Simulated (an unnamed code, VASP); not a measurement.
## Two plane-wave programs on Al2BN3

```
Al B N
1.0
     3.30681    0.00000    0.00000
     0.00000    3.30681    0.00000
     0.00000    0.00000    5.50067
Al B N
2 1 3
Cartesian
  1.6534 0.0000 1.4695
  0.0000 1.6534 4.0312
  1.6534 1.6534 0.0000
  0.0000 0.0000 0.0000
  1.6534 0.0000 3.7164
  0.0000 1.6534 1.7843
```

Change from the starting cell: species swapped into the Mn3CoAs2 type (P-4m2, No. 115).

Alike in both runs: task relaxation of cell and atoms; functional PBE; k mesh 6 × 6 × 4; occupations gaussian, width 0.1 eV; no spin polarisation.

|  | VASP | unnamed code |
| --- | --- | --- |
| version | VASP 6.6.1 | unnamed code |
| potentials or method | VASP PAW PBE potentials, release 64 (Al, B_h, N_h) | scalar-relativistic, plane waves, PAW |
| plane-wave cutoff (eV) | 1330 | 420 |
| valence electrons in the cell | 24 | 24 |

The unnamed code gave:

| Property | Result |
| --- | --- |
| gap on the k mesh at the Fermi level, each at its own relaxed structure (eV) | none |
| relaxed volume (Å³/atom) | 11.42 |
| relaxed length of the cell vector where the two differ most in proportion (Å) | 9.898 |

**Question.** Estimate VASP's values.

**Answer.** gap on the k mesh at the Fermi level, each at its own relaxed structure (eV): none; relaxed volume (Å³/atom): 9.71; relaxed length of the cell vector where the two differ most in proportion (Å): 8.372.

A gap of «none» marks a metal or a gap that the smearing closes. One of these differences is far larger than is usual between the two programs; its cause wasn't traced.

Cost of the runs:

|  | VASP | unnamed code |
| --- | --- | --- |
| wall time | not given | 120 s |
| run on | 1 core | 1 thread |
| processor | Intel Xeon Platinum 8259CL (Skylake/Cascade Lake) | Arm Neoverse V1 |
| launch command | `mpirun -np 1 vasp_std > vasp.out` | `dft run input.yaml --threads 1 --pin off --max-ram 2560MiB --backend cpu --events-out ev --progress --plain --runs-dir out` |

Each time is that of a single run on a shared host, so it is rough. The unnamed code's time covers its whole relaxation, of 29 steps. The unnamed code was a development build. These times show the scale of the cost.
